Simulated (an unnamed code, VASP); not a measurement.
# Sn2Te3Se in VASP and in the unnamed code

INCAR

```
ALGO = Normal
EDIFF = 1E-6
EDIFFG = -0.04
ENCUT = 600
GGA = PE
IBRION = 2
ISIF = 3
ISMEAR = 0
LASPH = True
LCHARG = False
LREAL = False
LWAVE = False
NELM = 100
NSW = 90
PREC = Accurate
SIGMA = 0.1
```

KPOINTS

```
k-points
0
Gamma
  6 6 6
```

The input POSCAR:

```
Sn2Te3Se
1.0
    2.8906893463      1.6689402723      6.0963405287
   -2.8906893463      1.6689402723      6.0963405287
    0.0000000000     -3.3378805445      6.0963405287
Sn Te Se
2 3 1
Direct
    0.6583349532      0.6583349532      0.6583349532
    0.3416650468      0.3416650468      0.3416650468
    0.0000000000      0.0000000000      0.0000000000
    0.8291622757      0.8291622757      0.8291622757
    0.1708377243      0.1708377243      0.1708377243
    0.5000000000      0.5000000000      0.5000000000
```

Input for the unnamed code:

```yaml
crystal:
  lattice:
    - [2.8906893463, 1.6689402723, 6.0963405287]
    - [-2.8906893463, 1.6689402723, 6.0963405287]
    - [0.0, -3.3378805445, 6.0963405287]
  atoms:
    - { symbol: Sn, position: [0.6583349532, 0.6583349532, 0.6583349532] }
    - { symbol: Sn, position: [0.3416650468, 0.3416650468, 0.3416650468] }
    - { symbol: Te, position: [0.0, 0.0, 0.0] }
    - { symbol: Te, position: [0.8291622757, 0.8291622757, 0.8291622757] }
    - { symbol: Te, position: [0.1708377243, 0.1708377243, 0.1708377243] }
    - { symbol: Se, position: [0.5, 0.5, 0.5] }
basis:
  ecutwfc: 420
kpoints:
  mp_grid: { grid: [6, 6, 6] }
hamiltonian:
  xc: pbe
scf:
  occupations: { method: gaussian, width: 0.1 }
  lower_state_search: "off"
output:
  forces: true
  stress: true
  eigenvalues: true
relax:
  adjacent_minimum: "off"
  f_tol: 0.04
  max_steps: 70
  cell: { stress_tol: 0.4 }
```

Alike in both runs: task relaxation of cell and atoms; functional PBE; k mesh 6 × 6 × 6; occupations gaussian, width 0.1 eV; no spin polarisation.

|  | VASP | unnamed code |
| --- | --- | --- |
| version | VASP 6.6.1 | unnamed code |
| potentials or method | VASP PAW PBE potentials, release 64 (Sn_d, Te, Se) | scalar-relativistic, plane waves, PAW |
| plane-wave cutoff (eV) | 600 | 420 |
| valence electrons in the cell | 52 | 92 |

VASP gave:

| Property | Result |
| --- | --- |
| gap on the k mesh at the Fermi level, each at its own relaxed structure (eV) | none |
| relaxed volume (Å³/atom) | 29.22 |
| relaxed length of the cell vector where the two differ most in proportion (Å) | 6.984 |

Q: Which values does the unnamed code return?

A: gap on the k mesh at the Fermi level, each at its own relaxed structure (eV): none; relaxed volume (Å³/atom): 29.26; relaxed length of the cell vector where the two differ most in proportion (Å): 6.971.

A gap of «none» marks a metal or a gap that the smearing closes. VASP's potentials hold 52 valence electrons a cell and the unnamed code's 92, so a difference there can come from the potentials and not from the codes.

Neither program's run includes spin-orbit coupling.

Cost of the runs:

- unnamed code: 88 s of wall time on 1 thread of an Intel Xeon at 2.7 GHz, started by `dft run input.yaml --threads 1 --pin off --max-ram 2560MiB --backend cpu --events-out ev --progress --plain --runs-dir out`.

Each run was timed once on a host shared with other jobs, which can slow it. The unnamed code's time covers its whole relaxation, of 4 steps. The unnamed code was a development build. These times show the scale of the cost.
